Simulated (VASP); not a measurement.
# LuAl2Sn2 (P1) in VASP: single point with r2SCAN

Aim: the single point of LuAl2Sn2 with r2SCAN.

Everything below comes from runs of VASP 6.6.1. Logs are shortened: lines on timing, memory, paths and dates and some standing lists are left out, and cuts for length are marked.

### 1 The cell of the first run

The typed cell holds 5 atoms: a = 4.328 Å, b = 4.315 Å, c = 6.929 Å, α = 89.88°, β = 89.89°, γ = 119.66°.

### 2 Single point, r2SCAN

File POSCAR:

```
LuAl2Sn2
1.0
    4.3284429300      0.0165536900      0.0042824800
   -2.1498861500      3.7415658600      0.0045322800
    0.0068093700      0.0122542900      6.9289997700
Al Lu Sn
2 1 2
Direct
    0.3607850000      0.6601410000      0.6543100000
    0.7260040000      0.3773110000      0.3577560000
    0.0155090000      0.0036110000      0.9926330000
    0.3240730000      0.6893520000      0.2634580000
    0.6507890000      0.3235120000      0.7921700000
```

File INCAR.step1:

```
SYSTEM = LuAl2Sn2
  PREC = Accurate
  ENCUT = 520
  ISMEAR = -1
  SIGMA = 0.0367
  LREAL = .False.
  LASPH = .True.
  NELM = 100
  NBANDS = 38
  GGA = PE
  ALGO = Normal
  EDIFF = 1E-4
  LWAVE = .True.
  LCHARG = .False.
```

File INCAR.step2:

```
SYSTEM = LuAl2Sn2
  PREC = Accurate
  ENCUT = 520
  EDIFF = 1E-6
  ISMEAR = -1
  SIGMA = 0.0367
  LREAL = .False.
  LASPH = .True.
  NELM = 100
  ALGO = Normal
  ISIF = 2
  LWAVE = .False.
  LCHARG = .True.
  METAGGA = R2SCAN
  LMIXTAU = .True.
  LELF = .True.
  LVHAR = .True.
  NBANDS = 38
  ISTART = 1
```

File KPOINTS:

```
Automatic mesh
0
Gamma
  5 5 3
  0 0 0
```

Potentials or basis: VASP PAW PBE potentials, release 64 (Al, Lu, Sn_d).

Command:

```console
> cat potpaw_PBE.64/Al/POTCAR potpaw_PBE.64/Lu/POTCAR potpaw_PBE.64/Sn_d/POTCAR > POTCAR
> cp INCAR.step1 INCAR
> mpirun -np 1 vasp_std > vasp.out
> cp INCAR.step2 INCAR
> mpirun -np 1 vasp_std > vasp.out
```

OUTCAR:

```text
SYSTEM = LuAl2Sn2
   PREC = Accurate
   ENCUT = 520
   EDIFF = 1E-6
   ISMEAR = -1
   LREAL = .False.
   LASPH = .True.
   NELM = 100
   ISIF = 2
   METAGGA = R2SCAN
   ISTART = 1

 ion  position               nearest neighbor table
   1  0.361  0.660  0.654-   5 2.53   5 2.67   4 2.72   5 2.83   2 3.16   2 3.18   3 3.39   3 3.41
                             3 3.48
   2  0.726  0.377  0.358-   4 2.34   4 2.68   4 2.75   5 3.02   1 3.16   1 3.18   3 3.45   3 3.55

   3  0.016  0.004  0.993-   5 2.76   5 2.91   5 2.91   4 2.99   4 3.19   4 3.20   1 3.39   1 3.41
                             2 3.45   1 3.48   2 3.55
   4  0.324  0.689  0.263-   2 2.34   2 2.68   1 2.72   2 2.75   3 2.99   3 3.19   3 3.20
   5  0.651  0.324  0.792-   1 2.53   1 2.67   3 2.76   1 2.83   3 2.91   3 2.91   2 3.02

  LATTYP: Found a triclinic cell.
 ALAT       =     4.3439210278
 B/A-ratio  =     0.9964446118
 C/A-ratio  =     1.5951058750
 COS(alpha) =     0.0019788603
 COS(beta)  =     0.0040521211
 COS(gamma) =     0.5048252312

  Lattice vectors:

 A1 = (  -2.1785567800,  -3.7581195500,  -0.0088147600)
 A2 = (  -4.3284429300,  -0.0165536900,  -0.0042824800)
 A3 = (  -0.0068093700,  -0.0122542900,  -6.9289997700)

Analysis of symmetry for initial positions (statically):
=====================================================================
 Subroutine PRICEL returns:
 Original cell was already a primitive cell.

 Routine SETGRP: Setting up the symmetry group for a
 triclinic supercell.

 Subroutine GETGRP returns: Found  1 space group operations
 (whereof  1 operations were pure point group operations)
 out of a pool of  2 trial point group operations.

The static configuration has the point symmetry C_1 .

Analysis of symmetry for dynamics (positions and initial velocities):
=====================================================================
 Subroutine PRICEL returns:
 Original cell was already a primitive cell.

 Routine SETGRP: Setting up the symmetry group for a
 triclinic supercell.

 Subroutine GETGRP returns: Found  1 space group operations
 (whereof  1 operations were pure point group operations)
 out of a pool of  2 trial point group operations.

The dynamic configuration has the point symmetry C_1 .

 Subroutine INISYM returns: Found  1 space group operations
 (whereof  1 operations are pure point group operations),
 and found     1 'primitive' translations

----------------------------------------------------------------------------------------

                                     Primitive cell

  volume of cell :     112.4624

  direct lattice vectors                    reciprocal lattice vectors
     4.328442930  0.016553690  0.004282480     0.230523843  0.132458474 -0.000460803
    -2.149886150  3.741565860  0.004532280    -0.001019435  0.266682587 -0.000470640
     0.006809370  0.012254290  6.928999770    -0.000141809 -0.000256304  0.144321567

  length of vectors
     4.328476702  4.315245773  6.929013952     0.265869708  0.266684951  0.144321865

  position of ions in fractional coordinates (direct lattice)
     0.360785000  0.660141000  0.654310000
     0.726004000  0.377311000  0.357756000
     0.015509000  0.003611000  0.992633000
     0.324073000  0.689352000  0.263458000
     0.650789000  0.323512000  0.792170000

  ion indices of the primitive-cell ions
   primitive index   ion index
                 1           1
                 2           2
                 3           3
                 4           4
                 5           5

----------------------------------------------------------------------------------------

 KPOINTS: Automatic mesh

Automatic generation of k-mesh.
 Grid dimensions read from file:
 generate k-points for:    5    5    3

 Generating k-lattice:

  Cartesian coordinates                     Fractional coordinates (reciprocal lattice)
     0.046104769  0.026491695 -0.000092161     0.200000000 -0.000000000  0.000000000
    -0.000203887  0.053336517 -0.000094128     0.000000000  0.200000000  0.000000000
    -0.000047270 -0.000085435  0.048107189     0.000000000 -0.000000000  0.333333333

  Length of vectors
     0.053173942  0.053336990  0.048107288

  Shift w.r.t. Gamma in fractional coordinates (k-lattice)
     0.000000000  0.000000000  0.000000000

 Subroutine IBZKPT returns following result:
 ===========================================

 Found     38 irreducible k-points:

 Following reciprocal coordinates:
            Coordinates               Weight
  0.000000  0.000000  0.000000      1.000000
  0.200000  0.000000  0.000000      2.000000
  0.400000  0.000000  0.000000      2.000000
  0.000000  0.200000  0.000000      2.000000
  0.200000  0.200000  0.000000      2.000000
  0.400000  0.200000  0.000000      2.000000
[... 16 lines left out ...]
 -0.200000  0.200000  0.333333      2.000000
  0.000000  0.400000  0.333333      2.000000
 [... further k-points ...]
   k-points           NKPTS =     38   k-points in BZ     NKDIM =     38   number of bands    NBANDS=     38
   number of dos      NEDOS =    301   number of ions     NIONS =      5
   total plane-waves  NPLWV =  55296
   dimension x,y,z NGX =    32 NGY =   32 NGZ =   54
   dimension x,y,z NGXF=    64 NGYF=   64 NGZF=  108
   ions per type =               2   1   2
   NGX,Y,Z   is equivalent  to a cutoff of  12.29, 12.33, 12.96 a.u.
   NGXF,Y,Z  is equivalent  to a cutoff of  24.58, 24.66, 25.91 a.u.
 SYSTEM =  LuAl2Sn2
   PREC   = accura    normal or accurate (medium, high low for compatibility)
   ISTART =      1    job   : 0-new  1-cont  2-samecut
   ICHARG =      0    charge: 1-file 2-atom 10-const
   ISPIN  =      1    spin polarized calculation?
   LNONCOLLINEAR =      F non collinear calculations
   LSORBIT =      F    spin-orbit coupling
   LASPH  =      T    aspherical Exc in radial PAW
   ENCUT  =  520.0 eV  38.22 Ry    6.18 a.u.   8.05  8.02 12.88*2*pi/ulx,y,z
   NELM   =    100;   NELMIN=  2; NELMDL=  0     # of ELM steps
   EDIFF  = 0.1E-05   stopping-criterion for ELM
   LREAL  =      F    real-space projection
[... 7 lines left out ...]
   TEBEG  =    0.0;   TEEND  =   0.0 temperature during run
   PSTRESS=    0.0 pullay stress
   NELECT =      59.0000    total number of electrons
   NUPDOWN=      -1.0000    fix difference up-down
   EMIN   =  10.00;   EMAX   =-10.00  energy-range for DOS
   EFERMI =   0.00;   METHOD = LEGACY
   ISMEAR =    -1;   SIGMA  =   0.04  broadening in eV -4-tet -1-fermi 0-gaus
   EFERMI_NEDOS =   21; number of points for ismear=-14 and -15
   IALGO  =     38    algorithm
   IMIX   =      4    mixing-type and parameters
     AMIX     =   0.40;   BMIX     =  1.00
     AMIX_MAG =   1.60;   BMIX_MAG =  1.00
  volume/ion in A,a.u.               =      22.49       151.79
  Fermi-wavevector in a.u.,A,eV,Ry     =   1.320352  2.495104 23.719442  1.743330
  Thomas-Fermi vector in A             =   2.450184
   LORBIT       =      0    0 simple, 1 ext, 2 COOP (PROOUT), +10 PAW based schemes
   METAGGA = R2SCAN    functional components
   LHFCALC =     F    Hartree Fock is set to
   AEXX    =    0.0000 exact exchange contribution
   IVDW    =     0    specifies the selected vdW correction
   LEPSILON=     F    determine dielectric tensor
   LRPA    =     F    only Hartree local field effects (RPA)
 non-spin polarized calculation
  energy-cutoff  :      520.00
  volume of cell :      112.46
 maximum number of plane-waves:      3044
   NGX = 17   NGY = 17   NGZ = 25

 number of electron      58.9999998 magnetization

 Free energy of the ion-electron system (eV)
  ---------------------------------------------------
  ext. energy  EPLUGINS =         0.00000000
  ---------------------------------------------------
  free energy    TOTEN  =      -100.70970052 eV

  energy without entropy =     -100.69504949  energy(sigma->0) =     -100.70237501

 E-fermi :   7.4141     XC(G=0): -11.1824

 val. band max:        7.4023913227   @ k =   0.2000   0.0000   0.3333
 cond. band min:       7.4344793006   @ k =   0.4000  -0.4000   0.3333
 fundamental gap:      0.0320879779
 Fermi energy:         7.4141486106

 k-point     1 :       0.0000    0.0000    0.0000
  band No.  band energies     occupation
      1     -51.4966      2.00000
      2     -21.5855      2.00000
      3     -21.5553      2.00000
      4     -21.5396      2.00000
      5     -15.1062      2.00000
      6     -15.0697      2.00000
[... 30 lines left out ...]
     37       9.8075      0.00000
     38      10.3604      0.00000

 k-point     2 :       0.2000    0.0000    0.0000
  band No.  band energies     occupation
      1     -51.4963      2.00000
      2     -21.5979      2.00000
      3     -21.5584      2.00000
      4     -21.5382      2.00000
      5     -15.1020      2.00000
      6     -15.0728      2.00000
[... 30 lines left out ...]
     37      11.0172      0.00000
     38      12.0046      0.00000

 k-point     3 :       0.4000    0.0000    0.0000
  band No.  band energies     occupation
      1     -51.4959      2.00000
      2     -21.6182      2.00000
      3     -21.5634      2.00000
      4     -21.5358      2.00000
      5     -15.0997      2.00000
      6     -15.0764      2.00000
[... 30 lines left out ...]
     37      11.7483      0.00000
     38      12.2654      0.00000

 k-point     4 :       0.0000    0.2000    0.0000
  band No.  band energies     occupation
      1     -51.4963      2.00000
      2     -21.5909      2.00000
      3     -21.5663      2.00000
      4     -21.5380      2.00000
      5     -15.1026      2.00000
      6     -15.0684      2.00000
[... 30 lines left out ...]
     37      11.1112      0.00000
     38      12.0433      0.00000
[... 703 lines left out ...]
      4     -21.5363      2.00000
      5     -15.1008      2.00000
      6     -15.0769      2.00000
[... 30 lines left out ...]
     37      11.0213      0.00000
     38      12.1543      0.00000

 k-point    23 :      -0.2000    0.2000    0.3333
  band No.  band energies     occupation
      1     -51.4963      2.00000
      2     -21.5921      2.00000
      3     -21.5653      2.00000
      4     -21.5383      2.00000
      5     -15.1024      2.00000
      6     -15.0739      2.00000
[... 30 lines left out ...]
     37      11.2226      0.00000
     38      11.7085      0.00000

 k-point    24 :       0.0000    0.4000    0.3333
  band No.  band energies     occupation
      1     -51.4959      2.00000
      2     -21.6036      2.00000
      3     -21.5800      2.00000
      4     -21.5355      2.00000
      5     -15.0993      2.00000
      6     -15.0669      2.00000
[... 30 lines left out ...]
     37      12.3836      0.00000
     38      13.1609      0.00000

 [... further k-points ...]

------------------------ aborting loop because EDIFF is reached ----------------------------------------

  FORCE on cell =-STRESS in cart. coord.  units (eV):
  Direction    XX          YY          ZZ          XY          YZ          ZX
  --------------------------------------------------------------------------------------
  -------------------------------------------------------------------------------------
  Total       10.7200189      7.0966454      2.5243112      2.2125703     -2.0477459     -0.8218654
  in kB      152.7210746    101.1012503     35.9622059     31.5210378    -29.1728925    -11.7085777
  external PRESSURE =      96.5948436 kB  Pullay stress =       0.0000000 kB

 VOLUME and BASIS-vectors are now :
 -----------------------------------------------------------------------------
  energy-cutoff  :      520.00
  volume of cell :      112.46
      direct lattice vectors                 reciprocal lattice vectors
     4.328442930  0.016553690  0.004282480     0.230523843  0.132458474 -0.000460803
    -2.149886150  3.741565860  0.004532280    -0.001019435  0.266682587 -0.000470640
     0.006809370  0.012254290  6.928999770    -0.000141809 -0.000256304  0.144321567

 POSITION                                       TOTAL-FORCE (eV/Angst)
 -----------------------------------------------------------------------------------
      0.14686      2.48395      4.53825        -1.003600      0.128822     -0.213404
      2.33373      1.42814      2.48371        -2.613187     -1.327917      1.075804
      0.06613      0.02593      6.87804        -0.913731     -0.166811      1.482692
     -0.07750      2.58785      1.83001         2.883401      1.129639     -0.731532
      2.12678      1.23092      5.49320         1.647118      0.236267     -1.613560
 -----------------------------------------------------------------------------------
    total drift:                                0.025446     -0.019052      0.025831

  FREE ENERGIE OF THE ION-ELECTRON SYSTEM (eV)
  ---------------------------------------------------
  free  energy   TOTEN  =      -100.7097005243 eV

  energy  without entropy=     -100.6950494879  energy(sigma->0) =     -100.70237501
```

It took 5.3 min on 1 thread of Intel Xeon Platinum 8488C (Sapphire Rapids), shared host; peak memory 0.34 GiB.

Results:

```
Free energy            : -100.7097 eV
Pressure               : 9.7 GPa
Largest force          : 3.182 eV/Å
Band gap on the k mesh : zero (an odd number of electrons rules out a gap without spin polarisation)
```

Forces on the atoms (eV/Å):
```
Al  -1.004  0.129 -0.213
Al  -2.613 -1.328  1.076
Lu  -0.914 -0.167  1.483
Sn   2.883  1.130 -0.732
Sn   1.647  0.236 -1.614
```

Stress tensor (GPa, compression positive):
```
15.27  3.15 -1.17
 3.15 10.11 -2.92
-1.17 -2.92  3.60
```

Caveat: the cell stands under pressure; the PAW data sets were made with another functional, which shifts forces and pressure a little; spin-orbit coupling is left out, which moves the levels of the heavy elements.
